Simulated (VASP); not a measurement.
Wanted: the native input for a VASP 6.6.1 run.

```
Task                   : single point
Functional             : PBE
Potentials or basis    : VASP PAW PBE potentials, release 64 (B, P)
Cutoff                 : 420 eV
k mesh                 : 12 × 12 × 1
Occupations            : gaussian, width 0.02 eV
Spin                   : no spin polarisation
Dipole correction      : yes
Further INCAR settings : ALGO = Normal; EDIFF = 1e-06; NBANDS = 11; NELMDL = -8
```

The structure of BP lies in POSCAR:

```
BP
1.0
    3.3450000000      0.0000000000      0.0000000000
   -1.6725000000      2.8968549757      0.0000000000
    0.0000000000      0.0000000000     28.0000000000
B P
1 1
Direct
    0.3333333333      0.6666666667      0.5153035714
    0.6666666667      0.3333333333      0.4846964286
```

These files were run (other wordings do the same):

INCAR

```
SYSTEM = BP
PREC = Accurate
ENCUT = 420
EDIFF = 1E-6
ISMEAR = 0
SIGMA = 0.02
LREAL = .False.
LASPH = .True.
NELM = 120
ALGO = Normal
ISIF = 2
LWAVE = .False.
LCHARG = .False.
LDIPOL = .True.
IDIPOL = 3
DIPOL = 0.5 0.5 0.500
GGA = PE
NBANDS = 11
GGA_COMPAT = .False.
NELMDL = -8
```

KPOINTS

```
Automatic mesh
0
Gamma
  12 12 1
  0 0 0
```

Potentials or basis: VASP PAW PBE potentials, release 64 (B, P).

The run is started by

```console
$ cat potpaw_PBE.64/B/POTCAR potpaw_PBE.64/P/POTCAR > POTCAR
$ mpirun -np 1 vasp_std > vasp.out
```

It gave:

```
Largest force          : 4.671 eV/Å
Band gap on the k mesh : 0.22 eV (least direct gap 1.24 eV)
```

Caveat: semilocal functionals underestimate gaps, and a narrow one can read as zero.

It took 90 s on 1 thread of Intel Xeon 8481C (shared host), peak memory 0.32 GiB.
